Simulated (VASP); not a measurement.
Set up this calculation in VASP 6.6.1, as the native input.

```yaml
Task: relaxation of cell and atoms
Functional: LDA
Potentials_or_basis: VASP PAW LDA potentials, release 64 (Zn)
Cutoff: 550 eV
k_mesh: 18 × 18 × 10
Occupations: fermi-dirac, width 0.15 eV
Spin: no spin polarisation
Dipole_correction: no
Second_try: not_converged
Further_INCAR_settings: ALGO = All; EDIFF = 1e-07; IBRION = 2; EDIFFG = -0.001; NSW = 80; ISIF = 3
```

The structure of Zn lies in POSCAR:

```
Zn
1.0
    2.5509309827      0.0000000000      0.0000000000
   -1.2754654914      2.2091710343      0.0000000000
    0.0000000000      0.0000000000      4.8503847384
Zn
2
Direct
    0.3333333333      0.6666666667      0.2500000000
    0.6666666667      0.3333333333      0.7500000000
```

The input as run:

INCAR

```
SYSTEM = Zn
ALGO     = All            ! electronic algorithm
EDIFF    = 1E-7           ! SCF threshold, eV
EDIFFG   = -0.001         ! ionic threshold
ENCUT    = 550            ! plane-wave cutoff, eV
GGA      = CA             ! functional
GGA_COMPAT= .FALSE.      
IBRION   = 2              ! ionic algorithm
ISEARCH  = 1            
ISIF     = 3              ! what is computed and relaxed
ISMEAR   = -1             ! smearing method
KPAR     = 4            
LASPH    = .TRUE.         ! aspherical terms in the spheres
LCHARG   = .FALSE.        ! write CHGCAR
LREAL    = .FALSE.        ! projectors in reciprocal space
LWAVE    = .FALSE.        ! write WAVECAR
NELM     = 300            ! most SCF steps
NELMIN   = 4            
NSW      = 80             ! ionic steps
PREC     = Accurate       ! precision mode
SIGMA    = 0.15           ! smearing width, eV
```

KPOINTS

```
k-points
0
G
  18 18 10
  0 0 0
```

Potentials or basis: VASP PAW LDA potentials, release 64 (Zn).

Run with:

```sh
$ cat potpaw_LDA.64/Zn/POTCAR > POTCAR
$ mpirun -np 4 vasp_std > vasp.out
```

It gave:

The relaxed volume is 13.76 Å³/atom and the relaxed cell is a = 2.559 Å, b = 2.559 Å, c = 4.853 Å, α = 90.00°, β = 90.00°, γ = 120.00°. The space group after relaxing (to 0.1 Å) is P6_3/mmc (No. 194) and the energy gained by relaxing is 0.3 meV/atom. The ionic steps are 8. The pressure after relaxing is 0.0 GPa and the band gap on the k mesh is zero (bands 12 and 13 overlap by 5.03 eV).

It took 57 s on 4 MPI ranks on AMD EPYC 9R45 (Zen 5), on a shared host, peak memory 0.26 GiB a rank.
